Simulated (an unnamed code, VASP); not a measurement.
## Ti2B3 in VASP and in the unnamed code

```
Ti B
1.0
     4.21603    0.00000    0.00000
     0.00000    4.21603    0.00000
     0.00000    0.00000    4.64244
Ti B
2 3
Direct
  0.00000 0.50000 0.50000
  0.50000 0.00000 0.50000
  0.50000 0.50000 0.00000
  0.50000 0.50000 0.33191
  0.50000 0.50000 0.66809
```

Alike in both runs: functional PBE; k mesh 6 × 6 × 4; occupations gaussian, width 0.1 eV; no spin polarisation.

The unnamed code relaxed the structure, and its values are those at the end. VASP's run is a single point on that final structure, the one shown.

```csv
,VASP,unnamed code
version,VASP 6.6.1,unnamed code
potentials or method,"VASP PAW PBE potentials, release 64 (Ti_sv, B)","scalar-relativistic, plane waves, PAW"
plane-wave cutoff (eV),520,420
valence electrons in the cell,33,33
```

```tsv
	VASP	unnamed code	unnamed code less VASP
gap on the k mesh at the Fermi level (eV)	none	none	-
pressure (GPa)	0.0	0.0	-0.03
rms of the force components (eV/Å)	0.008	0.000	-0.0082
```

A gap of «none» marks a metal or a gap that the smearing closes. The functional is the same, so the differences come from potentials, cutoffs and numerics.

How long it took:

|  | VASP | unnamed code |
| --- | --- | --- |
| wall time | not given | 73 s |
| run on | 1 core | 1 thread |
| processor | Intel Xeon 6975P-C (Granite Rapids) | Intel Xeon at 2.5 GHz (Skylake/Cascade Lake) |
| launch command | `mpirun -np 1 vasp_std > vasp.out` | `dft run input.yaml --threads 1 --pin off --max-ram 2560MiB --backend cpu --events-out ev --progress --plain --runs-dir out` |

Each run was timed once on a host shared with other jobs, which can slow it. The unnamed code's time covers its whole relaxation, of 13 steps. The unnamed code was a development build.
